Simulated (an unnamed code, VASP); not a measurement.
One calculation of Pt, two programs

Contents of INCAR:

```
PREC = Accurate
ENCUT = 520
EDIFF = 1E-6
ISMEAR = 0
SIGMA = 0.15
LREAL = False
LASPH = True
NELM = 60
ALGO = Normal
ISIF = 2
LWAVE = False
LCHARG = True
LELF = True
LVHAR = True
NBANDS = 11
```

KPOINTS

```
Automatic mesh
0
Gamma
  22 22 22
```

File POSCAR:

```
Pt
1.0
    0.0000000000      1.9973715471      1.9973715471
    1.9973715471      0.0000000000      1.9973715471
    1.9973715471      1.9973715471      0.0000000000
Pt
1
Direct
    0.0000000000      0.0000000000      0.0000000000
```

Input for the unnamed code:

```yaml
crystal:
  lattice:
    - [0.0, 1.9973715471, 1.9973715471]
    - [1.9973715471, 0.0, 1.9973715471]
    - [1.9973715471, 1.9973715471, 0.0]
  atoms:
    - { symbol: Pt, position: [0.0, 0.0, 0.0] }
basis:
  ecutwfc: 420
kpoints:
  mp_grid: { grid: [22, 22, 22] }
hamiltonian:
  xc: lda
  pseudopotentials: { kind: paw, paw: { folder: soft_1 } }
scf:
  occupations: { method: gaussian, width: 0.15 }
output:
  forces: true
  stress: true
  eigenvalues: true
```

Alike in both runs: task single point; functional LDA; k mesh 22 × 22 × 22; occupations gaussian, width 0.15 eV; no spin polarisation.

|  | VASP | unnamed code |
| --- | --- | --- |
| version | VASP 6.6.1 | unnamed code |
| potentials or method | VASP PAW LDA potentials, release 64 (Pt), cutoff 520 eV | scalar-relativistic, plane waves, PAW |
| valence electrons in the cell | 10 | 18 |

|  | VASP | unnamed code | unnamed code less VASP |
| --- | --- | --- | --- |
| gap on the k mesh at the Fermi level (eV) | none | none | - |
| pressure (GPa) | -18.6 | -19.1 | -0.58 |

LDA's correlation is that of Perdew and Zunger in VASP and of Perdew and Wang (1992) in the unnamed code. A gap of «none» marks a metal or a gap that the smearing closes. VASP's potentials hold 10 valence electrons a cell and the unnamed code's 18, so a difference there can come from the potentials and not from the codes.

Neither program's run includes spin-orbit coupling.

Run times:

- unnamed code: 2 s of wall time on 1 thread of an Intel Xeon 6975P-C (Granite Rapids), started by `dft run input.yaml --threads 1 --pin off --max-ram 2048MiB --backend cpu --events-out ev --progress --plain --runs-dir out`.

Each time is that of a single run on a shared host, so it is rough. A run may also have computed things that aren't shown. The unnamed code was a development build.
